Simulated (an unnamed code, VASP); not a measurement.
**One calculation of CdSe, two programs**

```
Cd Se
1.0
     4.30214    0.00000    0.00000
    -2.15107    3.72576    0.00000
     0.00000    0.00000    7.02146
Cd Se
2 2
Direct
  0.33333 0.66667 0.00013
  0.66667 0.33333 0.50013
  0.33333 0.66667 0.37587
  0.66667 0.33333 0.87587
```

Change from the starting cell: polar distortion scaled by 1.00.

Alike in both runs: task single point; functional r2SCAN; k mesh 9 × 9 × 6; no spin polarisation.

|  | VASP | unnamed code |
| --- | --- | --- |
| version | VASP 6.6.1 | unnamed code |
| potentials or method | VASP PAW PBE potentials, release 64 (Cd, Se) | scalar-relativistic, plane waves, PAW |
| plane-wave cutoff (eV) | 520 | 500 |
| occupations | gaussian, width 0.01 eV | fixed |
| valence electrons in the cell | 36 | 72 |

```csv
,VASP,unnamed code,unnamed code less VASP
gap on the k mesh at the Fermi level (eV),1.15,1.16,+0.004
least direct gap on the mesh (eV),1.15,1.16,+0.004
pressure (GPa),1.7,1.4,-0.27
```

VASP's potentials were made for PBE, not for r2SCAN. VASP's potentials hold 36 valence electrons a cell and the unnamed code's 72, so a difference there can come from the potentials and not from the codes.

How long it took:

|  | VASP | unnamed code |
| --- | --- | --- |
| wall time | not given | 14 s |
| run on | 1 core | 4 threads |
| processor | Intel Xeon 6975P-C (Granite Rapids) | Intel Xeon 6975P-C (Granite Rapids) |
| launch command | `mpirun -np 1 vasp_std > vasp.out` | `dft run input.yaml --threads 4 --pin off --max-ram 10240MiB --backend cpu --events-out ev --progress --plain --runs-dir out` |

Each time is that of a single run on a shared host, so it is rough. A time includes anything else that the run computed. The unnamed code was a development build.
